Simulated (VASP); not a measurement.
The system is ScGa5S.

```xyz
7
Lattice="3.2913 -3.5299 0.0000 3.2913 3.5299 0.0000 0.0000 0.0000 5.9367" Properties=species:S:1:pos:R:3 pbc="T T T"
Sc    3.2913    0.0000    2.9684
Ga    3.2913    0.0000    0.0000
Ga    1.6456    1.7650    0.0000
Ga    1.6456   -1.7650    0.0000
Ga    3.2913   -2.0865    0.0000
Ga    3.2913    2.0865    0.0000
S     0.0000    0.0000    2.9684
```

The cell was generated, and may not be a known phase.

```yaml
Program: VASP 6.6.1
Task: relaxation of cell and atoms
Functional: PBE
Potentials_or_basis: VASP PAW PBE potentials, release 64 (Sc_sv, Ga_d, S)
Cutoff: 600 eV
k_mesh: 4 × 4 × 3
Occupations: gaussian, width 0.2 eV
Spin: no spin polarisation
```

At the start: pressure 78.6 GPa; volume 19.71 Å³/atom.

Q: Where does the relaxation end?

A: Over 16 steps the energy falls by 3691.2 meV/atom and the volume is 26.97 Å³/atom (+36.8 %); space group Cmmm (No. 65, to 0.1 Å) before and after.

The path:
```tsv
step	energy change (eV)	largest force (eV/Å)	pressure (GPa)	volume (Å³)
1	0.0000	14.6590	78.63	137.95
2	-4.9137	18.2379	-19.23	361.22
3	-24.7330	1.6238	-4.55	237.98
4	-24.9165	1.3085	-4.36	232.90
5	-25.3053	0.6173	-2.06	205.13
6	-25.3326	0.1325	-2.82	211.28
7	-25.3329	0.2497	-2.65	209.74
8	-25.6781	0.1272	-1.24	196.95
9	-25.7745	0.4525	0.14	188.71
10	-25.7775	0.5354	0.49	186.90
11	-25.8030	0.0737	0.28	187.78
12	-25.8042	0.0407	0.23	188.03
13	-25.8112	0.0006	-0.02	189.31
14	-25.8160	0.0630	-0.42	191.48
15	-25.8222	0.0709	-0.34	190.82
16	-25.8381	0.0490	-0.02	188.77
```

Final structure:
```
Sc Ga S
1.0
     4.93672   -3.56353    0.00000
     4.93672    3.56353    0.00000
     0.00000    0.00000    5.36521
Sc Ga S
1 5 1
Direct
  0.50000 0.50000 0.50000
  0.50000 0.50000 0.00000
  0.00000 0.50000 0.00000
  0.50000 0.00000 0.00000
  0.83656 0.16344 0.00000
  0.16344 0.83656 0.00000
  0.00000 0.00000 0.50000
```

Caveat: the volume moved by over 15 % at a fixed basis, so the end points are rough; the relaxation stopped at a loose force limit of 0.08 eV/Å, so its end isn't a converged minimum.

Time and hardware: the PBE cell relaxation behind this (7 atoms in its input) took 18 min of wall time on one MPI rank of Intel Xeon 6975P-C (Granite Rapids). Command: `mpirun -np 1 vasp_std > vasp.out`. The host was shared, so the time is rough.
